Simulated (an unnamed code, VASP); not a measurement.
## Yb3BP3: VASP beside the unnamed code

The input INCAR:

```
SYSTEM = Yb3BP3
PREC = Accurate
ENCUT = 520
EDIFF = 1E-7
ISMEAR = 0
SIGMA = 0.1
LREAL = .False.
LASPH = .True.
NELM = 80
ALGO = Normal
ISIF = 2
LWAVE = .False.
LCHARG = .False.
GGA = PE
NBANDS = 54
```

The input KPOINTS:

```
regular mesh
0
Gamma
  4 4 4
  0 0 0
```

Contents of POSCAR:

```
Yb3BP3
1.0
    5.1955090500      0.0000000000      0.0000000000
    0.0000000000      5.1955090500      0.0000000000
    0.0000000000      0.0000000000      5.1955090500
Yb B P
3 1 3
Direct
    0.5000000000      0.5000000000      0.0000000000
    0.0000000000      0.5000000000      0.5000000000
    0.5000000000      0.0000000000      0.5000000000
    0.5000000000      0.5000000000      0.5000000000
    0.5000000000      0.0000000000      0.0000000000
    0.0000000000      0.5000000000      0.0000000000
    0.0000000000      0.0000000000      0.5000000000
```

Input for the unnamed code:

```yaml
crystal:
  lattice:
    - [5.19550905, 0.0, 0.0]
    - [0.0, 5.19550905, 0.0]
    - [0.0, 0.0, 5.19550905]
  atoms:
    - { symbol: Yb, position: [0.5, 0.5, 0.0] }
    - { symbol: Yb, position: [0.0, 0.5, 0.5] }
    - { symbol: Yb, position: [0.5, 0.0, 0.5] }
    - { symbol: B, position: [0.5, 0.5, 0.5] }
    - { symbol: P, position: [0.5, 0.0, 0.0] }
    - { symbol: P, position: [0.0, 0.5, 0.0] }
    - { symbol: P, position: [0.0, 0.0, 0.5] }
basis:
  ecutwfc: 420
kpoints:
  mp_grid: { grid: [4, 4, 4] }
hamiltonian:
  xc: pbe
scf:
  occupations: { method: gaussian, width: 0.1 }
  lower_state_search: "off"
output:
  forces: true
  stress: true
  eigenvalues: true
```

Change from the starting cell: species swapped into the Ce3GaBr3 type (Pm-3m, No. 221).

Alike in both runs: task single point; functional PBE; k mesh 4 × 4 × 4; occupations gaussian, width 0.1 eV; no spin polarisation.

|  | VASP | unnamed code |
| --- | --- | --- |
| version | VASP 6.6.1 | unnamed code |
| potentials or method | VASP PAW PBE potentials, release 64 (Yb, B, P) | scalar-relativistic, plane waves, PAW |
| plane-wave cutoff (eV) | 520 | 420 |
| valence electrons in the cell | 90 | 90 |

The unnamed code gave:

| Property | Result |
| --- | --- |
| gap on the k mesh at the Fermi level (eV) | none |
| pressure (GPa) | 10.5 |

**Question.** What did VASP give for the same quantities?

**Answer.** gap on the k mesh at the Fermi level (eV): none; pressure (GPa): 10.8.

A gap of «none» marks a metal or a gap that the smearing closes. The functional is the same, so the differences come from potentials, cutoffs and numerics.

Neither program's run includes spin-orbit coupling.

Time and hardware:

- unnamed code: 5.2 s of wall time on 1 thread of an Arm Neoverse V2, started by `dft run input.yaml --threads 1 --pin off --max-ram 2048MiB --backend cpu --events-out ev --progress --plain --runs-dir out`.

Each run was timed once on a shared host, so it is rough. A time includes anything else that the run computed. The unnamed code was a development build.
